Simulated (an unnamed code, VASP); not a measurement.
NiSb2 in VASP and in the unnamed code

```
Ni Sb
1.0
     5.58408    0.00000    0.00000
     0.00000    5.58408    0.00000
     0.00000    0.00000    3.68648
Ni Sb
2 4
Direct
  0.00000 0.00000 0.00000
  0.50000 0.50000 0.50000
  0.30300 0.30300 0.00000
  0.19700 0.80300 0.50000
  0.69700 0.69700 0.00000
  0.80300 0.19700 0.50000
```

Alike in both runs: task single point; functional PBEsol; k mesh 3 × 3 × 5; occupations methfessel-paxton of order 1, width 0.0315 eV; no spin polarisation.

|  | VASP | unnamed code |
| --- | --- | --- |
| version | VASP 6.6.1 | unnamed code |
| potentials or method | VASP PAW PBE potentials, release 64 (Ni, Sb) | PAW plane waves |
| plane-wave cutoff (eV) | 600 | 500 |
| valence electrons in the cell | 40 | 96 |

```csv
,VASP,unnamed code,unnamed code less VASP
gap on the k mesh at the Fermi level (eV),none,none,-
pressure (GPa),17.1,17.3,+0.16
"traceless stress, the component that is largest in VASP (GPa)",2.13,2.12,-0.008
rms of the force components (eV/Å),0.410,0.405,-0.0049
```

VASP's potentials were made for PBE, not for PBEsol. Atom by atom the forces differ by 0.005 eV/Å (rms over components). A gap of «none» marks a metal or a gap that the smearing closes. With one functional, cell and mesh, what is left measures potentials, basis and numerics. VASP's potentials hold 40 valence electrons a cell and the unnamed code's 96, so a difference there can come from the potentials and not from the codes.

The k mesh is coarse, so the values compare programs but aren't converged. Neither program's run includes spin-orbit coupling.
